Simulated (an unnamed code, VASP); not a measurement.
## Si in VASP and in the unnamed code

```
CELL_PARAMETERS angstrom
0.04278 2.74978 2.74978
2.74978 0.04278 2.74978
2.74978 2.74978 0.04278
ATOMIC_POSITIONS crystal
Si 0.00097 0.00097 0.00097
Si 0.24903 0.24903 0.24903
```

Change from the starting cell: strained cell.

Alike in both runs: functional PBEsol; k mesh 9 × 9 × 9; occupations gaussian, width 0.02 eV; no spin polarisation.

The unnamed code relaxed the structure, and its values are those at the end. VASP's run is a single point on that final structure, the one shown.

```csv
,VASP,unnamed code
version,VASP 6.6.1,unnamed code
potentials or method,"VASP PAW PBE potentials, release 64 (Si)","scalar-relativistic, plane waves, PAW"
plane-wave cutoff (eV),500,600
valence electrons in the cell,8,8
```

```tsv
	VASP	unnamed code	unnamed code less VASP
gap on the k mesh at the Fermi level (eV)	0.39	0.40	+0.006
least direct gap on the mesh (eV)	2.18	2.19	+0.002
pressure (GPa)	-1.0	-1.1	-0.11
```

VASP's potentials were made for PBE, not for PBEsol. The unnamed code's warnings: stress scf threshold loose.

How long it took:

|  | VASP | unnamed code |
| --- | --- | --- |
| wall time | not given | 2.8 s |
| run on | 1 core | 4 threads |
| processor | Intel Xeon 8259CL | Intel Xeon Platinum 8259CL (Skylake/Cascade Lake) |
| launch command | `mpirun -np 1 vasp_std > vasp.out` | `dft run input.yaml --threads 4 --pin off --max-ram 8192MiB --backend cpu --events-out ev --progress --plain --runs-dir out` |

Each run was timed once on a host shared with other jobs, which can slow it. The unnamed code's time covers its whole relaxation, of 2 steps. The unnamed code was a development build.
